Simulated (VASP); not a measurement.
Runs of VASP 6.6.1 on TlBi. The structure is that of space group Pm-3m (No. 221), or close to it. The cells are those of the table. 

| cell | gap on the mesh (eV) | pressure (GPa) |
| --- | --- | --- |
| a = 4.095 Å, 2 atoms | none | -5.9 |
| a = 3.882 Å, 2 atoms | none | -1.3 |
| a = 3.992 Å, 2 atoms | none | (a) |
| a = 4.044 Å, 2 atoms | none | -5.2 |

Alike in all rows: task single point; level LDA; potentials or basis VASP PAW LDA potentials, release 64 (Tl_d, Bi_d); no spin polarisation; k mesh 7 × 7 × 7; cutoff (eV) 500; smearing fermi-dirac 0.1 eV.

Problem. Fill in the values left out.

Solution. (a) -4.3.

Caveats: spin-orbit coupling is left out, which moves the levels of the heavy elements; the cell stands under tension (at least some runs).

A k mesh can miss the band edges, and the runs leave out spin-orbit coupling on Bi, Tl.

A gap of «none» marks levels without a gap at the run's occupations.

Time and hardware: 4 timed runs behind this (LDA single point; inputs of 2 atoms) took 11 to 16 s of wall time each, on one MPI rank of Intel Xeon (Emerald Rapids) or Intel Xeon 8481C. Launch command: `mpirun -np 1 vasp_std > vasp.out`. The hosts were shared, so the times are rough.
